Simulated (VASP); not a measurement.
# In2O3 (Ia-3) in VASP: notebook

In2O3 is run at these levels: PBE; tasks: single point, relaxation of cell and atoms.

All numbers are computed with VASP 6.6.1; they aren't measurements. Logs are shortened: lines on timing, memory, paths and dates and some standing lists are left out, and cuts for length are marked.

## (1) The cell of the first run

Symmetry: Ia-3, No. 206, cubic system. Conventional cell: a = 10.177 Å, b = 10.177 Å, c = 10.177 Å, α = 90.00°, β = 90.00°, γ = 90.00°. In (site symmetry 2) has 6 O at 2.14 to 2.23 Å within 2.8 Å. Within 2.9 Å of In (site symmetry -3) lie 6 O at 2.19 Å. Within 3.0 Å of O (site symmetry 1) lie 4 In at 2.14 to 2.23 Å and 5 O at 2.81 to 2.96 Å.

## (2) Single point, PBE

INCAR

```
SYSTEM = In2O3
ALGO = Normal
EDIFF = 1E-6
ENCUT = 520
GGA = PE
ISIF = 2
ISMEAR = 0
LASPH = .True.
LCHARG = .True.
LELF = .True.
LREAL = Auto
LUSENCCL = .False.
LVHAR = .True.
LWAVE = .False.
NBANDS = 202
NELM = 60
PREC = Accurate
SIGMA = 0.1
```

KPOINTS

```
k-points
0
Gamma
  4 4 4
  0 0 0
```

POSCAR

```
In2O3
1.0
   -5.0883616348      5.0883616348      5.0883616348
    5.0883616348     -5.0883616348      5.0883616348
    5.0883616348      5.0883616348     -5.0883616348
In O
16 24
Direct
    0.2840222200      0.5340222200      0.7500000000
    0.7159777800      0.4659777800      0.2500000000
    0.0000000000      0.5000000000      0.0000000000
    0.0000000000      0.0000000000      0.5000000000
    0.7500000000      0.2840222200      0.5340222200
    0.2500000000      0.7159777800      0.4659777800
    0.7840222200      0.0340222200      0.7500000000
    0.2159777800      0.9659777800      0.2500000000
    0.5340222200      0.7500000000      0.2840222200
    0.7500000000      0.7840222200      0.0340222200
    0.5000000000      0.0000000000      0.0000000000
    0.5000000000      0.5000000000      0.5000000000
    0.2500000000      0.2159777800      0.9659777800
    0.4659777800      0.2500000000      0.7159777800
    0.9659777800      0.2500000000      0.2159777800
    0.0340222200      0.7500000000      0.7840222200
    0.5368878300      0.7721506300      0.5447635200
    0.7721506300      0.5447635200      0.5368878300
    0.5078756900      0.2352628000      0.9631121700
    0.7726128900      0.7278493700      0.2647372000
    0.2278493700      0.4552364800      0.4631121700
    0.2726128900      0.0078756900      0.0447635200
    0.4552364800      0.4631121700      0.2278493700
    0.9552364800      0.7273871100      0.9921243100
    0.7352628000      0.2273871100      0.2721506300
    0.9631121700      0.5078756900      0.2352628000
    0.2352628000      0.9631121700      0.5078756900
    0.0447635200      0.2726128900      0.0078756900
    0.0368878300      0.4921243100      0.7647372000
    0.7273871100      0.9921243100      0.9552364800
    0.2721506300      0.7352628000      0.2273871100
    0.9921243100      0.9552364800      0.7273871100
    0.7278493700      0.2647372000      0.7726128900
    0.2647372000      0.7726128900      0.7278493700
    0.2273871100      0.2721506300      0.7352628000
    0.4921243100      0.7647372000      0.0368878300
    0.0078756900      0.0447635200      0.2726128900
    0.7647372000      0.0368878300      0.4921243100
    0.5447635200      0.5368878300      0.7721506300
    0.4631121700      0.2278493700      0.4552364800
```

Potentials or basis: VASP PAW PBE potentials, release 64 (In_d, O).

The run is started by

```sh
> cat potpaw_PBE.64/In_d/POTCAR potpaw_PBE.64/O/POTCAR > POTCAR
> mpirun -np 1 vasp_std > vasp.out
```

OUTCAR:

```text
SYSTEM = In2O3
   EDIFF = 1E-6
   ENCUT = 520
   GGA = PE
   ISIF = 2
   ISMEAR = 0
   LASPH = .True.
   LREAL = Auto
   NELM = 60
   PREC = Accurate

 ion  position               nearest neighbor table
   1  0.284  0.534  0.750-  29 2.14  35 2.14  21 2.21  36 2.21  34 2.23  39 2.23  11 3.36  12 3.36
                            10 3.38   6 3.38  14 3.38  16 3.38   3 3.85   4 3.85  13 3.87  15 3.87
   2  0.716  0.466  0.250-  20 2.14  26 2.14  18 2.21  19 2.21  25 2.23  23 2.23  11 3.36  12 3.36
                            13 3.38   5 3.38   9 3.38  15 3.38   4 3.85   3 3.85  10 3.87   6 3.87
   3  0.000  0.500  0.000-  24 2.19  26 2.19  28 2.19  29 2.19  31 2.19  33 2.19   5 3.36   6 3.36
                             7 3.36   8 3.36  15 3.36  16 3.36   1 3.85   2 3.85  10 3.85  13 3.85
   4  0.000  0.000  0.500-  20 2.19  27 2.19  35 2.19  38 2.19  37 2.19  32 2.19   7 3.36   8 3.36
                             9 3.36  10 3.36  13 3.36  14 3.36   5 3.85   6 3.85  15 3.85  16 3.85
   5  0.750  0.284  0.534-  25 2.14  38 2.14  29 2.21  40 2.21  18 2.23  33 2.23   3 3.36  12 3.36
                            16 3.38   2 3.38  14 3.38   7 3.38   4 3.85  11 3.85  15 3.87   8 3.87
   6  0.250  0.716  0.466-  27 2.14  34 2.14  17 2.21  26 2.21  31 2.23  21 2.23   3 3.36  12 3.36
                            15 3.38   9 3.38   1 3.38   8 3.38   4 3.85  11 3.85   7 3.87  16 3.87
   7  0.784  0.034  0.750-  17 2.14  30 2.14  32 2.21  33 2.21  38 2.23  28 2.23   3 3.36   4 3.36
                            13 3.38   9 3.38   5 3.38  15 3.38  11 3.85  12 3.85  10 3.87  16 3.87
   8  0.216  0.966  0.250-  22 2.14  40 2.14  37 2.21  31 2.21  27 2.23  24 2.23   3 3.36   4 3.36
                            10 3.38   6 3.38  14 3.38  16 3.38  12 3.85  11 3.85  15 3.87   9 3.87
   9  0.534  0.750  0.284-  36 2.14  31 2.14  23 2.21  38 2.21  17 2.23  20 2.23   4 3.36  12 3.36
                             7 3.38  10 3.38   6 3.38   2 3.38  11 3.85   3 3.85   8 3.87  13 3.87
  10  0.750  0.784  0.034-  24 2.14  39 2.14  30 2.21  20 2.21  36 2.23  37 2.23   4 3.36  11 3.36
                             8 3.38   1 3.38  15 3.38   9 3.38   3 3.85  12 3.85   7 3.87  16 3.87
  11  0.500  0.000  0.000-  19 2.19  22 2.19  25 2.19  30 2.19  34 2.19  36 2.19  15 3.36  16 3.36
                             1 3.36   2 3.36  10 3.36  13 3.36   9 3.85   7 3.85   8 3.85  14 3.85
[... 32 lines left out ...]
  39  0.545  0.537  0.772-  10 2.14  12 2.19  14 2.21   1 2.23
  40  0.463  0.228  0.455-   8 2.14  12 2.19   5 2.21  14 2.23

  LATTYP: Found a body centered cubic cell.
 ALAT       =    10.1767232696

  Lattice vectors:

 A1 = (  -5.0883616348,   5.0883616348,   5.0883616348)
 A2 = (   5.0883616348,  -5.0883616348,   5.0883616348)
 A3 = (   5.0883616348,   5.0883616348,  -5.0883616348)

Analysis of symmetry for initial positions (statically):
=====================================================================
 Subroutine PRICEL returns:
 Original cell was already a primitive cell.

 Routine SETGRP: Setting up the symmetry group for a
 body centered cubic supercell.

 Subroutine GETGRP returns: Found 24 space group operations
 (whereof  6 operations were pure point group operations)
 out of a pool of 48 trial point group operations.

The static configuration has the point symmetry S_6 .
 The point group associated with its full space group is T_h .

Analysis of symmetry for dynamics (positions and initial velocities):
=====================================================================
 Subroutine PRICEL returns:
 Original cell was already a primitive cell.

 Routine SETGRP: Setting up the symmetry group for a
 body centered cubic supercell.

 Subroutine GETGRP returns: Found 24 space group operations
 (whereof  6 operations were pure point group operations)
 out of a pool of 48 trial point group operations.

The dynamic configuration has the point symmetry S_6 .
 The point group associated with its full space group is T_h .

 Subroutine INISYM returns: Found 24 space group operations
 (whereof  6 operations are pure point group operations),
 and found     1 'primitive' translations

----------------------------------------------------------------------------------------

                                     Primitive cell

  volume of cell :     526.9797

  direct lattice vectors                    reciprocal lattice vectors
    -5.088361635  5.088361635  5.088361635     0.000000000  0.098263456  0.098263456
     5.088361635 -5.088361635  5.088361635     0.098263456  0.000000000  0.098263456
     5.088361635  5.088361635 -5.088361635     0.098263456  0.098263456  0.000000000

  length of vectors
     8.813300879  8.813300879  8.813300879     0.138965512  0.138965512  0.138965512

  position of ions in fractional coordinates (direct lattice)
     0.284022220  0.534022220  0.750000000
     0.715977780  0.465977780  0.250000000
     0.000000000  0.500000000  0.000000000
     0.000000000  0.000000000  0.500000000
     0.750000000  0.284022220  0.534022220
     0.250000000  0.715977780  0.465977780
[... 32 lines left out ...]
     0.544763520  0.536887830  0.772150630
     0.463112170  0.227849370  0.455236480

  ion indices of the primitive-cell ions
   primitive index   ion index
                 1           1
                 2           2
                 3           3
                 4           4
                 5           5
                 6           6
[... 32 lines left out ...]
                39          39
                40          40

----------------------------------------------------------------------------------------

 KPOINTS: k-points

Automatic generation of k-mesh.
 Grid dimensions read from file:
 generate k-points for:    4    4    4

 Generating k-lattice:

  Cartesian coordinates                     Fractional coordinates (reciprocal lattice)
     0.000000000  0.024565864  0.024565864     0.250000000  0.000000000  0.000000000
     0.024565864  0.000000000  0.024565864     0.000000000  0.250000000  0.000000000
     0.024565864  0.024565864  0.000000000     0.000000000  0.000000000  0.250000000

  Length of vectors
     0.034741378  0.034741378  0.034741378

  Shift w.r.t. Gamma in fractional coordinates (k-lattice)
     0.000000000  0.000000000  0.000000000

 Subroutine IBZKPT returns following result:
 ===========================================

 Found      8 irreducible k-points:

 Following reciprocal coordinates:
            Coordinates               Weight
  0.000000  0.000000  0.000000      1.000000
  0.250000  0.000000  0.000000     12.000000
  0.500000  0.000000  0.000000      6.000000
  0.250000  0.250000  0.000000     24.000000
  0.250000  0.250000  0.250000      2.000000
 -0.250000  0.250000  0.250000      6.000000
  0.500000  0.500000  0.250000     12.000000
  0.500000  0.500000  0.500000      1.000000
   k-points           NKPTS =      8   k-points in BZ     NKDIM =      8   number of bands    NBANDS=    202
   number of dos      NEDOS =    301   number of ions     NIONS =     40
   total plane-waves  NPLWV = 343000
   dimension x,y,z NGX =    70 NGY =   70 NGZ =   70
   dimension x,y,z NGXF=   140 NGYF=  140 NGZF=  140
   ions per type =              16  24
   NGX,Y,Z   is equivalent  to a cutoff of  13.20, 13.20, 13.20 a.u.
   NGXF,Y,Z  is equivalent  to a cutoff of  26.41, 26.41, 26.41 a.u.
 SYSTEM =  In2O3
   PREC   = accura    normal or accurate (medium, high low for compatibility)
   ISTART =      0    job   : 0-new  1-cont  2-samecut
   ICHARG =      2    charge: 1-file 2-atom 10-const
   ISPIN  =      1    spin polarized calculation?
   LNONCOLLINEAR =      F non collinear calculations
   LSORBIT =      F    spin-orbit coupling
   LASPH  =      T    aspherical Exc in radial PAW
   ENCUT  =  520.0 eV  38.22 Ry    6.18 a.u.  16.39 16.39 16.39*2*pi/ulx,y,z
   NELM   =     60;   NELMIN=  2; NELMDL= -5     # of ELM steps
   EDIFF  = 0.1E-05   stopping-criterion for ELM
   LREAL  =      T    real-space projection
   EDIFFG = 0.1E-04   stopping-criterion for IOM
   NSW    =      0    number of steps for IOM
   IBRION =     -1    ionic relax: 0-MD 1-quasi-New 2-CG
   NFREE  =      0    steps in history (QN), initial steepest desc. (CG)
   ISIF   =      2    stress and relaxation
   ISYM   =      2    0-nonsym 1-usesym 2-fastsym
   POTIM  = 0.5000    time-step for ionic-motion
   TEBEG  =    0.0;   TEEND  =   0.0 temperature during run
   PSTRESS=    0.0 pullay stress
   NELECT =     352.0000    total number of electrons
   NUPDOWN=      -1.0000    fix difference up-down
   EMIN   =  10.00;   EMAX   =-10.00  energy-range for DOS
   EFERMI =   0.00;   METHOD = LEGACY
   ISMEAR =     0;   SIGMA  =   0.10  broadening in eV -4-tet -1-fermi 0-gaus
   EFERMI_NEDOS =   21; number of points for ismear=-14 and -15
   IALGO  =     38    algorithm
   IMIX   =      4    mixing-type and parameters
     AMIX     =   0.40;   BMIX     =  1.00
     AMIX_MAG =   1.60;   BMIX_MAG =  1.00
  volume/ion in A,a.u.               =      13.17        88.91
  Fermi-wavevector in a.u.,A,eV,Ry     =   1.431060  2.704311 27.863805  2.047932
  Thomas-Fermi vector in A             =   2.550837
   LORBIT       =      0    0 simple, 1 ext, 2 COOP (PROOUT), +10 PAW based schemes
   GGA     = PE    functional components
   LHFCALC =     F    Hartree Fock is set to
   AEXX    =    0.0000 exact exchange contribution
   IVDW    =     0    specifies the selected vdW correction
   LEPSILON=     F    determine dielectric tensor
   LRPA    =     F    only Hartree local field effects (RPA)
 non-spin polarized calculation
 Gauss-broadening in eV      SIGMA  =   0.10
  energy-cutoff  :      520.00
  volume of cell :      526.98
 maximum number of plane-waves:     14243
 NGX is ok and might be reduce to    70

 number of electron     351.9999996 magnetization

 Free energy of the ion-electron system (eV)
  ---------------------------------------------------
  ext. energy  EPLUGINS =         0.00000000
  ---------------------------------------------------
  free energy    TOTEN  =      -222.76213517 eV

  energy without entropy =     -222.76213517  energy(sigma->0) =     -222.76213517

 E-fermi :   5.7963     XC(G=0): -10.9317

 val. band max:        5.3250703300   @ k =   0.0000   0.0000   0.0000
 cond. band min:       6.4338124363   @ k =   0.0000   0.0000   0.0000
 fundamental gap:      1.1087421063
 Fermi energy:         5.7963019247

 k-point     1 :       0.0000    0.0000    0.0000
  band No.  band energies     occupation
      1     -12.3789      2.00000
      2     -11.7811      2.00000
      3     -11.7811      2.00000
      4     -11.7087      2.00000
      5     -11.7087      2.00000
      6     -11.7087      2.00000
[... 1517 lines left out ...]
    187      11.8716      0.00000
    188      11.9212      0.00000
 [bands above 188 left out]

------------------------ aborting loop because EDIFF is reached ----------------------------------------

  FORCE on cell =-STRESS in cart. coord.  units (eV):
  Direction    XX          YY          ZZ          XY          YZ          ZX
  --------------------------------------------------------------------------------------
  -------------------------------------------------------------------------------------
  Total       18.6099204     18.6099204     18.6099204     -0.0000000      0.0000000      0.0000000
  in kB       56.5797727     56.5797727     56.5797727     -0.0000000      0.0000000      0.0000000
  external PRESSURE =      56.5797727 kB  Pullay stress =       0.0000000 kB

 VOLUME and BASIS-vectors are now :
 -----------------------------------------------------------------------------
  energy-cutoff  :      520.00
  volume of cell :      526.98
      direct lattice vectors                 reciprocal lattice vectors
    -5.088361635  5.088361635  5.088361635     0.000000000  0.098263456  0.098263456
     5.088361635 -5.088361635  5.088361635     0.098263456  0.000000000  0.098263456
     5.088361635  5.088361635 -5.088361635     0.098263456  0.098263456  0.000000000

 POSITION                                       TOTAL-FORCE (eV/Angst)
 -----------------------------------------------------------------------------------
      5.08836      2.54418      0.34623        -0.000000      0.000000     -0.035912
      0.00000      2.54418      4.74213        -0.000000      0.000000      0.035912
      2.54418     -2.54418      2.54418        -0.000000     -0.000000     -0.000000
      2.54418      2.54418     -2.54418        -0.000000      0.000000     -0.000000
      0.34623      5.08836      2.54418        -0.035912      0.000000     -0.000000
      4.74213      0.00000      2.54418         0.035912     -0.000000     -0.000000
[... 32 lines left out ...]
      3.88891      3.96906      1.57485        -0.002881      0.059451      0.018256
      1.11931      3.51351      1.19945        -0.059451     -0.018256      0.002881
 -----------------------------------------------------------------------------------
    total drift:                               -0.000000      0.000000      0.000000

  FREE ENERGIE OF THE ION-ELECTRON SYSTEM (eV)
  ---------------------------------------------------
  free  energy   TOTEN  =      -222.7621351722 eV

  energy  without entropy=     -222.7621351721  energy(sigma->0) =     -222.76213517
```

Run time: 5.9 min. Hardware: 1 × NVIDIA H100 80GB with 1 thread of AMD EPYC 7R13 (Zen 3), shared host; peak memory 1.9 GiB.

What came out:

```yaml
Free_energy: -222.7621 eV
Pressure: 5.7 GPa
Largest_force: 0.062 eV/Å
Band_gap_on_the_k_mesh: 1.11 eV
```

Forces in eV/Å, atoms in the order of the input:
```
In   0.000  0.000 -0.036
In   0.000  0.000  0.036
In   0.000  0.000  0.000
In   0.000  0.000  0.000
In  -0.036  0.000  0.000
In   0.036  0.000  0.000
In   0.000  0.000 -0.036
In   0.000  0.000  0.036
In   0.000 -0.036  0.000
In  -0.036  0.000  0.000
In   0.000  0.000  0.000
In   0.000  0.000  0.000
In   0.036  0.000  0.000
In   0.000  0.036  0.000
In   0.000  0.036  0.000
In   0.000 -0.036  0.000
O    0.059  0.018 -0.003
O    0.018 -0.003  0.059
O   -0.018  0.003  0.059
O   -0.059  0.018  0.003
O   -0.018  0.003 -0.059
O    0.059  0.018  0.003
O    0.003 -0.059 -0.018
O   -0.003 -0.059 -0.018
O   -0.003  0.059 -0.018
O    0.059 -0.018  0.003
O    0.003  0.059 -0.018
O    0.003  0.059  0.018
O   -0.059  0.018 -0.003
O   -0.059 -0.018 -0.003
O   -0.018 -0.003  0.059
O   -0.018 -0.003 -0.059
O    0.018  0.003 -0.059
O    0.003 -0.059  0.018
O    0.059 -0.018 -0.003
O    0.018 -0.003 -0.059
O    0.018  0.003  0.059
O   -0.003 -0.059  0.018
O   -0.003  0.059  0.018
O   -0.059 -0.018  0.003
```

Caveat: the cell stands under pressure; spin-orbit coupling is left out, which moves the levels of the heavy elements.

(Part 1 of 3 ends here.)
